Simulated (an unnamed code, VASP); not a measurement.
## Hf7SiO15: VASP beside the unnamed code

```
CELL_PARAMETERS angstrom
0.00000 5.06970 5.10173
5.29432 0.00000 5.10173
5.29432 5.06970 0.00000
ATOMIC_POSITIONS crystal
Hf 0.25214 0.00765 0.02451
Hf 0.25961 0.47969 0.00115
Hf 0.78887 0.96834 0.49154
Hf 0.21994 0.03141 0.50289
Hf 0.72721 0.51535 0.99475
Hf 0.24833 0.49566 0.46409
Hf 0.76483 0.02311 0.94805
Si 0.63951 0.53942 0.54088
O 0.02970 0.33426 0.06211
O 0.52865 0.80519 0.55981
O 0.39790 0.45230 0.67507
O 0.90342 0.97379 0.16384
O 0.15393 0.36539 0.34257
O 0.62181 0.87028 0.87572
O 0.34978 0.65508 0.10369
O 0.85830 0.13758 0.60090
O 0.14909 0.85572 0.39502
O 0.64105 0.38444 0.85938
O 0.42129 0.08542 0.13789
O 0.91820 0.59608 0.65858
O 0.20660 0.14592 0.72447
O 0.06538 0.78247 0.86034
O 0.58381 0.28311 0.33681
```

Alike in both runs: functional PBE; k mesh 1 × 1 × 1; occupations fermi-dirac, width 0.01 eV; no spin polarisation.

The unnamed code relaxed the structure, and its values are those at the end. VASP's run is a single point on that final structure, the one shown.

```csv
,VASP,unnamed code
version,VASP 6.6.1,unnamed code
potentials or method,"VASP PAW PBE potentials, release 64 (Hf_pv, Si, O), cutoff 520 eV",plane-wave PAW DFT
valence electrons in the cell,164,276
```

The unnamed code gave:

```
rms of the force components (eV/Å) : 0.004
```

Estimate VASP's values.

rms of the force components (eV/Å): 0.051.

VASP's potentials hold 164 valence electrons a cell and the unnamed code's 276, so a difference there can come from the potentials and not from the codes.

Neither program's run includes spin-orbit coupling.

How long it took:

- unnamed code: 8 s of wall time on 8 threads of an Arm Neoverse V2, started by `dft run input.yaml --threads 8 --pin off --max-ram 19783MiB --backend cpu --events-out ev --progress --plain --runs-dir out`.

Each run was timed once on a shared host, so it is rough. The unnamed code's time covers its whole relaxation, of 12 steps. The unnamed code was a development build.
